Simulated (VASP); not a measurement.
# MgSe (F-43m) in VASP: G0W0 quasiparticle levels with PBE

Aim: the G0W0 quasiparticle levels of MgSe with PBE.

All numbers are computed with VASP 6.6.1; they aren't measurements. Logs are shortened: lines on timing, memory, paths and dates and some standing lists are left out, and cuts for length are marked.

## 1. The cell of the first run

It takes space group F-43m (No. 216, cubic). The conventional cell has a = 5.947 Å, b = 5.947 Å, c = 5.947 Å, α = 90.00°, β = 90.00°, γ = 90.00°. Within 3.4 Å of Mg (site symmetry -43m) lie 4 Se at 2.58 Å. Se (site symmetry -43m) has 4 Mg at 2.58 Å within 3.4 Å.

## 2. G0W0 quasiparticle levels, PBE

The input, POSCAR:

```
MgSe
1.0
    0.0000000000      2.9735406500      2.9735406500
    2.9735406500      0.0000000000      2.9735406500
    2.9735406500      2.9735406500      0.0000000000
Mg Se
1 1
Direct
    0.0000000000      0.0000000000      0.0000000000
    0.2500000000      0.2500000000      0.2500000000
```

The input, INCAR.step1:

```
PREC = Accurate ; ENCUT = 500
EDIFF = 1E-8 ; ISMEAR = 0
SIGMA = 0.01 ; LREAL = False
LASPH = True ; NELM = 60
ALGO = Normal ; LWAVE = True
LCHARG = False ; GGA = PE
```

The input, INCAR.step2:

```
PREC = Accurate ; ENCUT = 500
EDIFF = 1E-8 ; ISMEAR = 0
SIGMA = 0.01 ; LREAL = False
LASPH = True ; NELM = 1
ALGO = Exact ; LWAVE = True
LCHARG = False ; GGA = PE
NBANDS = 34 ; LOPTICS = True
ISTART = 1
```

The input, INCAR.step3:

```
PREC = Accurate ; ENCUT = 500
EDIFF = 1E-8 ; ISMEAR = 0
SIGMA = 0.01 ; LREAL = False
LASPH = True ; ALGO = EVGW0
LWAVE = False ; LCHARG = False
GGA = PE ; NELMGW = 1
NBANDS = 34 ; ENCUTGW = 60.0
NOMEGA = 48 ; PRECFOCK = Fast
ISTART = 1 ; NBANDSGW = 12
```

The input, KPOINTS:

```
Automatic mesh
0
Gamma
  4 4 4
```

Potentials or basis: VASP PAW PBE potentials, release 64 (Mg_GW, Se_GW).

The run is started by

```console
cat potpaw_PBE.64/Mg_GW/POTCAR potpaw_PBE.64/Se_GW/POTCAR > POTCAR
cp INCAR.step1 INCAR
mpirun -np 1 vasp_std > vasp.out
cp INCAR.step2 INCAR
mpirun -np 1 vasp_std > vasp.out
cp INCAR.step3 INCAR
mpirun -np 1 vasp_std > vasp.out
```

OUTCAR:

```text
PREC = Accurate
   ENCUT = 500
   EDIFF = 1E-8
   ISMEAR = 0
   LREAL = False
   LASPH = True
   GGA = PE
   NELMGW = 1
   ENCUTGW = 60.0
   PRECFOCK = Fast
   ISTART = 1

 ion  position               nearest neighbor table
   1  0.000  0.000  0.000-   2 2.58   2 2.58   2 2.58   2 2.58
   2  0.250  0.250  0.250-   1 2.58   1 2.58   1 2.58   1 2.58

  LATTYP: Found a face centered cubic cell.
 ALAT       =     5.9470813000

  Lattice vectors:

 A1 = (   0.0000000000,   2.9735406500,   2.9735406500)
 A2 = (   2.9735406500,   0.0000000000,   2.9735406500)
 A3 = (   2.9735406500,   2.9735406500,   0.0000000000)

Analysis of symmetry for initial positions (statically):
=====================================================================
 Subroutine PRICEL returns:
 Original cell was already a primitive cell.

 Routine SETGRP: Setting up the symmetry group for a
 face centered cubic supercell.

 Subroutine GETGRP returns: Found 24 space group operations
 (whereof 24 operations were pure point group operations)
 out of a pool of 48 trial point group operations.

The static configuration has the point symmetry T_d .

Analysis of symmetry for dynamics (positions and initial velocities):
=====================================================================
 Subroutine PRICEL returns:
 Original cell was already a primitive cell.

 Routine SETGRP: Setting up the symmetry group for a
 face centered cubic supercell.

 Subroutine GETGRP returns: Found 24 space group operations
 (whereof 24 operations were pure point group operations)
 out of a pool of 48 trial point group operations.

The dynamic configuration has the point symmetry T_d .

 Subroutine INISYM returns: Found 24 space group operations
 (whereof 24 operations are pure point group operations),
 and found     1 'primitive' translations

----------------------------------------------------------------------------------------

                                     Primitive cell

  volume of cell :      52.5838

  direct lattice vectors                    reciprocal lattice vectors
     0.000000000  2.973540650  2.973540650    -0.168149711  0.168149711  0.168149711
     2.973540650  0.000000000  2.973540650     0.168149711 -0.168149711  0.168149711
     2.973540650  2.973540650  0.000000000     0.168149711  0.168149711 -0.168149711

  length of vectors
     4.205221515  4.205221515  4.205221515     0.291243842  0.291243842  0.291243842

  position of ions in fractional coordinates (direct lattice)
     0.000000000  0.000000000  0.000000000
     0.250000000  0.250000000  0.250000000

  ion indices of the primitive-cell ions
   primitive index   ion index
                 1           1
                 2           2

----------------------------------------------------------------------------------------

 KPOINTS: Automatic mesh

Automatic generation of k-mesh.
 Grid dimensions read from file:
 generate k-points for:    4    4    4

 Generating k-lattice:

  Cartesian coordinates                     Fractional coordinates (reciprocal lattice)
    -0.042037428  0.042037428  0.042037428     0.250000000  0.000000000  0.000000000
     0.042037428 -0.042037428  0.042037428     0.000000000  0.250000000  0.000000000
     0.042037428  0.042037428 -0.042037428     0.000000000  0.000000000  0.250000000

  Length of vectors
     0.072810961  0.072810961  0.072810961

  Shift w.r.t. Gamma in fractional coordinates (k-lattice)
     0.000000000  0.000000000  0.000000000

 Subroutine IBZKPT returns following result:
 ===========================================

 Found      8 irreducible k-points:

 Following reciprocal coordinates:
            Coordinates               Weight
  0.000000  0.000000  0.000000      1.000000
  0.250000  0.000000  0.000000      8.000000
  0.500000  0.000000  0.000000      4.000000
  0.250000  0.250000  0.000000      6.000000
  0.500000  0.250000  0.000000     24.000000
 -0.250000  0.250000  0.000000     12.000000
  0.500000  0.500000  0.000000      3.000000
 -0.250000  0.500000  0.250000      6.000000
   k-points           NKPTS =      8   k-points in BZ     NKDIM =     64   number of bands    NBANDS=     34
   number of dos      NEDOS =    301   number of ions     NIONS =      2
   total plane-waves  NPLWV =  32768
   dimension x,y,z NGX =    32 NGY =   32 NGZ =   32
   dimension x,y,z NGXF=    64 NGYF=   64 NGZF=   64
   ions per type =               1   1
   NGX,Y,Z   is equivalent  to a cutoff of  12.65, 12.65, 12.65 a.u.
   NGXF,Y,Z  is equivalent  to a cutoff of  25.30, 25.30, 25.30 a.u.
 SYSTEM =  unknown system
   PREC   = accura    normal or accurate (medium, high low for compatibility)
   ISTART =      1    job   : 0-new  1-cont  2-samecut
   ICHARG =      0    charge: 1-file 2-atom 10-const
   ISPIN  =      1    spin polarized calculation?
   LNONCOLLINEAR =      F non collinear calculations
   LSORBIT =      F    spin-orbit coupling
   LASPH  =      T    aspherical Exc in radial PAW
   ENCUT  =  500.0 eV  36.75 Ry    6.06 a.u.   7.67  7.67  7.67*2*pi/ulx,y,z
   NELM   =     60;   NELMIN=  2; NELMDL=  0     # of ELM steps
   EDIFF  = 0.1E-07   stopping-criterion for ELM
   LREAL  =      F    real-space projection
   EDIFFG = 0.1E-06   stopping-criterion for IOM
   NSW    =      0    number of steps for IOM
   IBRION =     -1    ionic relax: 0-MD 1-quasi-New 2-CG
   NFREE  =      0    steps in history (QN), initial steepest desc. (CG)
   ISIF   =      0    stress and relaxation
   ISYM   =      3    0-nonsym 1-usesym 2-fastsym
   POTIM  = 0.5000    time-step for ionic-motion
   TEBEG  =    0.0;   TEEND  =   0.0 temperature during run
   PSTRESS=    0.0 pullay stress
   NELECT =       8.0000    total number of electrons
   NUPDOWN=      -1.0000    fix difference up-down
   EMIN   =  10.00;   EMAX   =-10.00  energy-range for DOS
   EFERMI =   0.00;   METHOD = LEGACY
   ISMEAR =     0;   SIGMA  =   0.01  broadening in eV -4-tet -1-fermi 0-gaus
   EFERMI_NEDOS =   21; number of points for ismear=-14 and -15
   IALGO  =     38    algorithm
   IMIX   =      4    mixing-type and parameters
     AMIX     =   0.40;   BMIX     =  1.00
     AMIX_MAG =   1.60;   BMIX_MAG =  1.00
  volume/ion in A,a.u.               =      26.29       177.43
  Fermi-wavevector in a.u.,A,eV,Ry     =   0.873952  1.651530 10.392024  0.763792
  Thomas-Fermi vector in A             =   1.993415
   LORBIT       =      0    0 simple, 1 ext, 2 COOP (PROOUT), +10 PAW based schemes
   GGA     = PE    functional components
   LHFCALC =     T    Hartree Fock is set to
   PRECFOCK=fast      Normal, Fast or Accurate (Low or Medium for compatibility)
   ENCUT4O =  -1.0   cutoff for four orbital integrals eV
   NKREDX  =     1    reduce k-point grid by
   NKREDY  =     1    reduce k-point grid by
   NKREDZ  =     1    reduce k-point grid by
   AEXX    =    1.0000 exact exchange contribution
   HFSCREEN=    0.0000 screening length (either q_TF or 0.3 A-1)
   HFSCREENC=   0.0000 screening length for correlation (either q_TF or 0.3 A-1)
   ENCUTFOCK=  -1.0 apply spherical cutoff to Coloumb kernel
   IVDW    =     0    specifies the selected vdW correction
   LEPSILON=     F    determine dielectric tensor
   LRPA    =     F    only Hartree local field effects (RPA)
   LRPAFORCE           =     F    calculate RPA forces
   ENCUTGW             =  60.0    cutoff for response function in eV
   ENCUTGWSOFT         =  48.0    soft cutoff for Coulomb kernel in GW response function in eV
   ENCUTLF             =  -1.0    cutoff for local field effects
   NELMGW              =     1    number of iterations in solving QP/BSE equation
   NELMHF              =     1    number of iterations in the inner HF iteration
   NKREDLFX            =     1    NKREDLFY  =   1   NKREDLFZ  =   1
 non-spin polarized calculation
 Gauss-broadening in eV      SIGMA  =   0.01
  energy-cutoff  :      500.00
  volume of cell :       52.58
 maximum number of plane-waves:      1363
 NGX is ok and might be reduce to    32
  NGX = 18; NGY = 18; NGZ = 18
   NGX = 15   NGY = 15   NGZ = 15
 maximum number of plane-waves:        64
 NGX is ok and might be reduce to    14

 QP shifts <psi_nk| G(iteration)W_0 |psi_nk>: iteration 1
 for sc-GW calculations column KS-energies equals QP-energies in previous step
 and V_xc(KS)=  KS-energies - (<T + V_ion + V_H > + <T+V_H+V_ion>^1  + <V_x>^1)

 k-point   1 :       0.0000    0.0000    0.0000
  band No.  KS-energies  QP-energies   sigma(KS)   V_xc(KS)     V^pw_x(r,r')   Z            occupation Imag(sigma)

      1     -10.9169     -11.3251     -12.8518     -12.2586     -19.7049       0.6881       2.0000       1.3543
      2       0.6834       0.1209     -12.5559     -11.8357     -14.7507       0.7809       2.0000       0.0840
      3       0.6834       0.1209     -12.5559     -11.8357     -14.7507       0.7809       2.0000       0.0840
      4       0.6834       0.1209     -12.5559     -11.8357     -14.7507       0.7809       2.0000       0.0840
      5       3.3073       3.9934      -7.1094      -7.9741      -4.1499       0.7934       0.0000      -0.0663
      6       7.7838       8.6311      -6.9983      -8.0936      -3.4611       0.7735       0.0000      -0.0975
      7       7.7838       8.6311      -6.9983      -8.0936      -3.4611       0.7735       0.0000      -0.0975
      8       7.7838       8.6311      -6.9983      -8.0936      -3.4611       0.7735       0.0000      -0.0975
      9      10.9608      11.9102      -7.2320      -8.4692      -3.3770       0.7673       0.0000      -0.1647
     10      10.9608      11.9102      -7.2320      -8.4692      -3.3770       0.7673       0.0000      -0.1647
     11      12.3315      12.8240      -6.0043      -6.6602      -1.5273       0.7508       0.0000      -0.2973
     12      13.2068      13.5714      -6.1364      -6.6186      -1.5475       0.7563       0.0000      -0.4696

 k-point   2 :       0.2500    0.0000    0.0000
  band No.  KS-energies  QP-energies   sigma(KS)   V_xc(KS)     V^pw_x(r,r')   Z            occupation Imag(sigma)
[... 97 lines left out ...]
      1     -10.1705     -10.3703     -13.2208     -12.9292     -19.9873       0.6851       2.0000       1.2001
      2      -1.7981      -2.6143     -11.2918     -10.1833     -13.9506       0.7363       2.0000       0.1309
      3      -1.1925      -2.0275     -11.4706     -10.3538     -13.9585       0.7477       2.0000       0.1142
      4      -0.7128      -1.4811     -11.5004     -10.4802     -13.8062       0.7531       2.0000       0.1002
      5       5.8821       6.4364      -6.9987      -7.7057      -3.8223       0.7841       0.0000      -0.0848
      6       7.7977       8.8924      -7.9936      -9.4255      -4.4968       0.7646       0.0000      -0.1060
      7       8.2029       8.9187      -6.6917      -7.6279      -2.8400       0.7645       0.0000      -0.1250
      8       8.3856       9.0888      -7.0516      -7.9554      -3.5929       0.7781       0.0000      -0.1026
      9      12.1693      12.9251      -7.3743      -8.4237      -2.6489       0.7202       0.0000      -0.3707
     10      13.5106      14.1644      -7.1934      -8.0704      -2.5458       0.7454       0.0000      -0.4551
     11      14.1506      15.3980      -8.1752      -9.8243      -3.8172       0.7564       0.0000      -0.4174
     12      14.8421      16.0251      -7.7184      -9.2455      -3.2625       0.7747       0.0000      -0.5377
```

Run time: 48 s. Hardware: 1 thread of Intel Xeon 6975P-C (Granite Rapids), shared host; peak memory 0.55 GiB.

Results:

```yaml
Band_gap_on_the_k_mesh_mean-field_level: 2.62 eV, direct
Quasiparticle_gap: 3.87 eV
Least_direct_quasiparticle_gap: 3.87 eV
```

Caveat: the k points lie up to 0.46 Å⁻¹ apart; bands, screening cutoff and mesh are small and nothing is extrapolated, so the quasiparticle values aren't converged.
